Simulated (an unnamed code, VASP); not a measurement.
**One calculation of SnO, two programs**

```xyz
4
Lattice="3.8054 0.0000 0.0000 0.0000 3.8054 0.0000 0.0000 0.0000 4.7532" Properties=species:S:1:pos:R:3 pbc="T T T"
Sn    0.0000    1.9027    1.1522
Sn    1.9027    0.0000    3.6010
O     0.0000    0.0000    0.0000
O     1.9027    1.9027    0.0000
```

Alike in both runs: task single point; functional PBEsol; k mesh 12 × 12 × 10; occupations gaussian, width 0.15 eV; no spin polarisation.

|  | VASP | unnamed code |
| --- | --- | --- |
| version | VASP 6.6.1 | unnamed code |
| potentials or method | VASP PAW PBE potentials, release 64 (Sn_d, O) | scalar-relativistic, plane waves, PAW |
| plane-wave cutoff (eV) | 520 | 420 |
| valence electrons in the cell | 40 | 40 |

```tsv
	VASP	unnamed code	unnamed code less VASP
gap on the k mesh at the Fermi level (eV)	none	none	-
pressure (GPa)	0.2	0.0	-0.23
rms of the force components (eV/Å)	0.038	0.003	-0.0347
```

VASP's potentials were made for PBE, not for PBEsol. Atom by atom the forces differ by 0.035 eV/Å (rms over components). A gap of «none» marks a metal or a gap that the smearing closes. The functional is the same, so the differences come from potentials, cutoffs and numerics.

How long it took:

- unnamed code: 4.5 s of wall time on 2 threads of an Intel Xeon 6975P-C (Granite Rapids), started by `dft run input.yaml --threads 2 --pin off --max-ram 5120MiB --backend cpu --events-out ev --progress --plain --runs-dir out`.

Each time is that of a single run on a host shared with other jobs, which can slow it. A run may also have computed things that aren't shown. The unnamed code was a development build. These times show the scale of the cost.
